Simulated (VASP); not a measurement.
A run of VASP 6.6.1 is set up as follows.

INCAR

```
PREC = Accurate
ENCUT = 520
EDIFF = 1E-6
ISMEAR = 0
SIGMA = 0.04
LREAL = False
LASPH = True
NELM = 120
ALGO = Normal
ISIF = 2
LWAVE = False
LCHARG = True
LDIPOL = True
IDIPOL = 3
DIPOL = 0.5 0.5 0.334
GGA = PE
LELF = True
LVHAR = True
LVACPOTAV = True
NBANDS = 11
GGA_COMPAT = False
NELMDL = -8
```

File KPOINTS:

```
regular mesh
0
Gamma
  12 12 1
```

Contents of POSCAR:

```
SiC
1.0
    3.0455690309      0.0000000000      0.0000000000
   -1.5227845155      2.6375401498      0.0000000000
    0.0000000000      0.0000000000     22.6000000000
Si C
1 1
Direct
    0.3333333333      0.6666666667      0.3338206071
    0.6666666667      0.3333333333      0.3335454712
```

Potentials or basis: VASP PAW PBE potentials, release 64 (Si, C).

Launch:

```bash
$ cat potpaw_PBE.64/Si/POTCAR potpaw_PBE.64/C/POTCAR > POTCAR
$ mpirun -np 1 vasp_std > vasp.out
```

Task: Predict the largest force.

Result: 0.033 eV/Å.

Task: Predict the band gap on the k mesh.

Result: 2.64 eV, indirect (least direct gap 2.71 eV).

Forces on the atoms (eV/Å):
```
Si   0.000  0.000 -0.033
C    0.000  0.000  0.033
```

The PBE single point behind this (2 atoms in its input) took 2 min on one MPI rank of Intel Xeon 8259CL. The host was shared with other jobs, which can slow a run.
